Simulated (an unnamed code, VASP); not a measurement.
Two plane-wave programs on KCd2P2

```xyz
5
Lattice="4.3589 0.0000 0.0000 -2.1794 3.7749 0.0000 0.0000 0.0000 8.0069" Properties=species:S:1:pos:R:3 pbc="T T T"
K     0.0000    0.0000    0.0000
Cd    0.0000    2.5166    5.0318
Cd    2.1794    1.2583    2.9751
P     0.0000    2.5166    2.2635
P     2.1794    1.2583    5.7434
```

Change from the starting cell: species swapped into the EuAl2Ge2 type (P-3m1, No. 164).

Alike in both runs: functional PBE; k mesh 12 × 12 × 6; occupations gaussian, width 0.1 eV; no spin polarisation.

The unnamed code relaxed the structure, and its values are those at the end. VASP's run is a single point on that final structure, the one shown.

|  | VASP | unnamed code |
| --- | --- | --- |
| version | VASP 6.6.1 | unnamed code |
| potentials or method | VASP PAW PBE potentials, release 64 (K_sv, Cd, P) | scalar-relativistic, plane waves, PAW |
| plane-wave cutoff (eV) | 500 | 420 |
| valence electrons in the cell | 43 | 59 |

|  | VASP | unnamed code | unnamed code less VASP |
| --- | --- | --- | --- |
| gap on the k mesh at the Fermi level (eV) | none | none | - |
| pressure (GPa) | 0.2 | 0.0 | -0.19 |
| rms of the force components (eV/Å) | 0.012 | 0.001 | -0.0104 |

A gap of «none» marks a metal or a gap that the smearing closes. VASP's potentials hold 43 valence electrons a cell and the unnamed code's 59, so a difference there can come from the potentials and not from the codes.

Cost of the runs:

|  | unnamed code | VASP |
| --- | --- | --- |
| wall time | 55 s | not given |
| run on | 1 thread | 1 core |
| processor | Intel Xeon 6975P-C (Granite Rapids) | AMD EPYC 7R43 (Zen 3) |
| launch command | `dft run input.yaml --threads 1 --pin off --max-ram 2560MiB --backend cpu --events-out ev --progress --plain --runs-dir out` | `mpirun -np 1 vasp_std > vasp.out` |

Each run was timed once on a host shared with other jobs, which can slow it. The unnamed code's time covers its whole relaxation, of 4 steps. The unnamed code was a development build.
